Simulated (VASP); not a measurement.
Wanted: the native input for a VASP 6.6.1 run.

```yaml
Task: single point
Functional: PBEsol
Potentials_or_basis: VASP PAW PBE potentials, release 64 (Al)
Cutoff: 520 eV
k_mesh: 3 × 3 × 1
Occupations: fermi-dirac, width 0.15 eV
Spin: no spin polarisation
Dipole_correction: no
Further_INCAR_settings: LREAL = Auto; ALGO = Normal; EDIFF = 1e-06; NBANDS = 38
```

The structure of Al lies in POSCAR:

```
Al
1.0
    5.7275650000      0.0000000000      0.0000000000
    0.0000000000      5.7275650000      0.0000000000
    0.0000000000      0.0000000000     17.0750000000
Al
16
Direct
    0.2500015277      0.2500015277      0.0585651537
    0.7500045831      0.2500015277      0.0585651537
    0.2500015277      0.7500045831      0.0585651537
    0.7500045831      0.7500045831      0.0585651537
    0.0292270799     -0.0146309994      0.1795139092
    0.5263144111     -0.0268525979      0.1799765739
    0.1241539817      0.5123992482      0.1815988287
    0.6100498205      0.4195849371      0.1872327965
    0.4130551116      0.1050359097      0.3294816984
    0.9145247588      0.2185571006      0.3128960469
    0.4674412250      0.6391896033      0.3337569546
    0.9678458472      0.6921440438      0.3135871157
    0.2008183233     -0.1942012007      0.4472796486
    0.7239027405     -0.1397627089      0.4359882870
    0.1297235387      0.3408429237      0.4381024890
    0.6903108040      0.3709080560      0.4430922401
```

These files were run (other wordings do the same):

INCAR

```
SYSTEM = Al
PREC = Accurate
ENCUT = 520
EDIFF = 1E-6
ISMEAR = -1
SIGMA = 0.15
LREAL = Auto
LASPH = .True.
NELM = 80
ALGO = Normal
ISIF = 2
LWAVE = .False.
LCHARG = .True.
GGA = PS
LELF = .True.
LVHAR = .True.
NBANDS = 38
```

KPOINTS

```
Automatic mesh
0
Gamma
  3 3 1
  0 0 0
```

Potentials or basis: VASP PAW PBE potentials, release 64 (Al).

The run is started by

```bash
$ cat potpaw_PBE.64/Al/POTCAR > POTCAR
$ mpirun -np 1 vasp_std > vasp.out
```

Results of the run:

```yaml
Largest_force: 1.490 eV/Å
Band_gap_on_the_k_mesh: zero (band 24 reaches 1.55 eV, above the bottom of band 25 at 1.36 eV)
```

Caveat: the k points lie up to 0.37 Å⁻¹ apart; the PAW data sets were made with another functional, which shifts forces and pressure a little.

Wall time 3.7 min on 1 thread of Intel Xeon 6975P-C, with other jobs on the host, peak memory 0.57 GiB.
